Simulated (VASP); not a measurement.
Mg26ScO27 (a cell with a defect), 54 atoms in the cell. The cell holds a defect, 54 atoms: a = 8.946 Å, b = 8.946 Å, c = 8.946 Å, α = 60.00°, β = 60.00°, γ = 60.00°. 

* Program: VASP 6.6.1
* Task: electric field gradients
* Functional: PBE
* Potentials or basis: VASP PAW PBE potentials, release 64 (Sc_sv, Mg, O)
* Cutoff: 520 eV
* k mesh: 3 × 3 × 3
* Occupations: fermi-dirac, width 0.01 eV
* Spin: no spin polarisation
* Dipole correction: no
* Charge: 1
* Further INCAR settings: LREAL = Auto; ALGO = Normal; EDIFF = 1e-08; NBANDS = 146; NELECT = 224.0

Potentials or basis: VASP PAW PBE potentials, release 64 (Sc_sv, Mg, O).

Launch:

```bash
$ cat potpaw_PBE.64/Sc_sv/POTCAR potpaw_PBE.64/Mg/POTCAR potpaw_PBE.64/O/POTCAR > POTCAR
$ mpirun -np 1 vasp_std > vasp.out
```

Hardware: 1 thread of Intel(R) Xeon(R) Processor (Emerald Rapids), on a shared host.

Q: Estimate the wall time of this run.

A: It took 21 min on 1 thread of Intel(R) Xeon(R) Processor (Emerald Rapids), with other jobs on the host, peak memory 0.81 GiB. Counts: scf iterations 21, k points 4.
